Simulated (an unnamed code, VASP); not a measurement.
**Two plane-wave programs on Cu**

```
Cu
1.0
     3.67348    0.00000    0.00000
     0.00000    3.67348    0.00000
     0.00000    0.00000   28.33275
Cu
8
Cartesian
  0.0000 0.0000 16.7217
  1.8367 1.8367 16.7219
  1.8367 0.0000 18.4500
  3.6735 1.8367 18.4500
  0.0000 0.0000 20.2523
  1.8367 1.8367 20.2523
  1.8367 0.0000 21.9806
  0.0000 1.8367 21.9806
```

Alike in both runs: functional PBE; k mesh 10 × 10 × 1; occupations methfessel-paxton of order 1, width 0.1 eV; no spin polarisation.

The unnamed code relaxed the structure, and its values are those at the end. VASP's run is a single point on that final structure, the one shown.

|  | VASP | unnamed code |
| --- | --- | --- |
| version | VASP 6.6.1 | unnamed code |
| potentials or method | VASP PAW PBE potentials, release 64 (Cu) | scalar-relativistic, plane waves, PAW |
| plane-wave cutoff (eV) | 520 | 420 |
| valence electrons in the cell | 88 | 152 |

VASP gave:

| Property | Result |
| --- | --- |
| gap on the k mesh at the Fermi level (eV) | none |
| rms of the force components (eV/Å) | 0.011 |

**Question.** Estimate the unnamed code's values.

**Answer.** gap on the k mesh at the Fermi level (eV): none; rms of the force components (eV/Å): 0.002.

A gap of «none» marks a metal or a gap that the smearing closes. VASP's potentials hold 88 valence electrons a cell and the unnamed code's 152, so a difference there can come from the potentials and not from the codes. The unnamed code's warnings: xc potential rough in thin density.

Run times:

|  | unnamed code | VASP |
| --- | --- | --- |
| wall time | 129 s | not given |
| run on | 4 threads | 1 core |
| processor | Arm Neoverse V2 | virtual AMD Turin |
| launch command | `dft run input.yaml --threads 4 --pin off --max-ram 10240MiB --backend cpu --events-out ev --progress --plain --runs-dir out` | `mpirun -np 1 vasp_std > vasp.out` |

Each time is that of a single run on a host shared with other jobs, which can slow it. The unnamed code's time covers its whole relaxation, of 5 steps. The unnamed code was a development build.
